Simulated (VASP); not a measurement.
Write the native input for VASP 6.6.1 that does the following.

| Item | Value |
| --- | --- |
| Task | single point |
| Functional | PBE |
| Potentials or basis | VASP PAW PBE potentials, release 64 (Sc_sv, Al) |
| Cutoff | 500 eV |
| k mesh | 12 × 12 × 12 |
| Occupations | gaussian, width 0.1 eV |
| Spin | no spin polarisation |
| Dipole correction | no |
| Further INCAR settings | ALGO = Normal; EDIFF = 1e-06; NBANDS = 22 |

The structure of ScAl lies in POSCAR:

```
ScAl
1.0
    0.0000000000      3.3949266234      3.3949266234
    3.3949266234      0.0000000000      3.3949266234
    3.3949266234      3.3949266234      0.0000000000
Sc Al
2 2
Direct
    0.0000000000      0.0000000000      0.0000000000
    0.2500000000      0.2500000000      0.2500000000
    0.7500000000      0.7500000000      0.7500000000
    0.5000000000      0.5000000000      0.5000000000
```

The cell was generated, and may not be a known phase.

The input as run:

INCAR

```
ALGO = Normal
EDIFF = 1E-6
ENCUT = 500
GGA = PE
GGA_COMPAT = False
ISIF = 2
ISMEAR = 0
LASPH = True
LCHARG = False
LREAL = False
LWAVE = False
NBANDS = 22
NELM = 120
PREC = Accurate
SIGMA = 0.1
```

KPOINTS

```
k-points
0
Gamma
  12 12 12
```

Potentials or basis: VASP PAW PBE potentials, release 64 (Sc_sv, Al).

Launch:

```sh
$ cat potpaw_PBE.64/Sc_sv/POTCAR potpaw_PBE.64/Al/POTCAR > POTCAR
$ mpirun -np 1 vasp_std > vasp.out
```

Results of the run:

* Pressure: 0.0 GPa
* Band gap on the k mesh: zero (bands 14 and 15 overlap by 1.00 eV)

Wall time 2.6 min on 1 thread of Intel Xeon 8481C (shared host), peak memory 0.26 GiB.
